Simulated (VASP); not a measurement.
Input of a VASP 6.6.1 run:

The input INCAR:

```
SYSTEM = SnO
PREC     = Accurate       ! precision mode
ENCUT    = 520            ! plane-wave cutoff, eV
EDIFF    = 1E-6           ! SCF threshold, eV
ISMEAR   = 0              ! smearing method
SIGMA    = 0.05           ! smearing width, eV
LREAL    = .FALSE.        ! projectors in reciprocal space
LASPH    = .TRUE.         ! aspherical terms in the spheres
NELM     = 120            ! most SCF steps
ALGO     = Normal         ! electronic algorithm
ISIF     = 2              ! what is computed and relaxed
LWAVE    = .FALSE.        ! write WAVECAR
LCHARG   = .FALSE.        ! write CHGCAR
LDIPOL   = .TRUE.       
IDIPOL   = 3            
DIPOL    = 0.5 0.5 0.377
GGA      = PE             ! functional
IVDW     = 12             ! dispersion correction
NBANDS   = 50             ! bands
GGA_COMPAT= .FALSE.      
NELMDL   = -8
```

The input KPOINTS:

```
regular mesh
0
G
  7 7 1
  0 0 0
```

POSCAR

```
SnO
1.0
    3.8201713480      0.0000000000      0.0000000000
    0.0000000000      3.8201713480      0.0000000000
    0.0000000000      0.0000000000     22.2260704682
Sn O
4 4
Direct
    0.5000000000      0.0000000000      0.2024649389
    0.0000000000      0.5000000000      0.3083368539
    0.3333333333      0.8333333333      0.4451795072
    0.8333333333      0.3333333333      0.5510520776
    0.0000000000      0.0000000000      0.2554875389
    0.5000000000      0.5000000000      0.2554875389
    0.8333333333      0.8333333333      0.4980289798
    0.3333333333      0.3333333333      0.4980289798
```

Potentials or basis: VASP PAW PBE potentials, release 64 (Sn_d, O).

Launch:

```console
$ cat potpaw_PBE.64/Sn_d/POTCAR potpaw_PBE.64/O/POTCAR > POTCAR
$ mpirun -np 1 vasp_std > vasp.out
```

Question: Estimate the dispersion energy per atom.

Answer: -0.171 eV.

Question: Estimate the band gap on the k mesh.

Answer: 1.62 eV (least direct gap 2.34 eV).

Question: What does it give for the largest force?

Answer: 0.218 eV/Å.

Forces in eV/Å, atoms in the order of the input:
```
Sn  -0.020 -0.020 -0.096
Sn  -0.139 -0.139  0.095
Sn   0.139  0.139 -0.095
Sn   0.020  0.020  0.096
O    0.040 -0.123  0.002
O   -0.123  0.040  0.002
O    0.123 -0.040 -0.002
O   -0.040  0.123 -0.002
```

Caveat: the cell differs from its parent crystal (layers slid over each other, then relaxed in part); spin-orbit coupling is left out, which moves the levels of the heavy elements.

The PBE+D3(BJ) single point behind this (8 atoms in its input) took 7.1 min (wall time) on one MPI rank of virtual AMD Turin. The host was shared, so the time is rough.
